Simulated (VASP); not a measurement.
A run of VASP 6.6.1 is set up as follows.

File INCAR:

```
SYSTEM = Sn3Te
PREC = Accurate ; ENCUT = 500
EDIFF = 1E-6 ; ISMEAR = -1
SIGMA = 0.05 ; LREAL = .FALSE.
LASPH = .TRUE. ; NELM = 120
ALGO = Normal ; ISIF = 2
LWAVE = .FALSE. ; LCHARG = .FALSE.
GGA = PS ; NBANDS = 32
GGA_COMPAT = .FALSE.
```

KPOINTS

```
regular mesh
0
G
  5 5 5
  0 0 0
```

File POSCAR:

```
Sn3Te
1.0
    4.7936782860      0.0000000000      0.0000000000
    0.0000000000      4.7936782860      0.0000000000
    0.0000000000      0.0000000000      4.7936782860
Te Sn
1 3
Direct
    0.0000000000      0.0000000000      0.0000000000
    0.0000000000      0.5000000000      0.5000000000
    0.5000000000      0.0000000000      0.5000000000
    0.5000000000      0.5000000000      0.0000000000
```

Potentials or basis: VASP PAW PBE potentials, release 64 (Te, Sn_d).

The run is started by

```console
$ cat potpaw_PBE.64/Te/POTCAR potpaw_PBE.64/Sn_d/POTCAR > POTCAR
$ mpirun -np 1 vasp_std > vasp.out
```

Question: Predict the band gap on the k mesh.

Answer: Zero (bands 24 and 25 overlap by 2.24 eV).

Question: What does it give for the pressure?

Answer: -0.1 GPa.

Caveat: the PAW data sets were made with another functional, which shifts forces and pressure a little; spin-orbit coupling is left out, which moves the levels of the heavy elements.

Timing: the PBEsol single point behind this (4 atoms in its input) took 35 s on one MPI rank of Intel Xeon 8481C. The host was shared, so the time is rough.
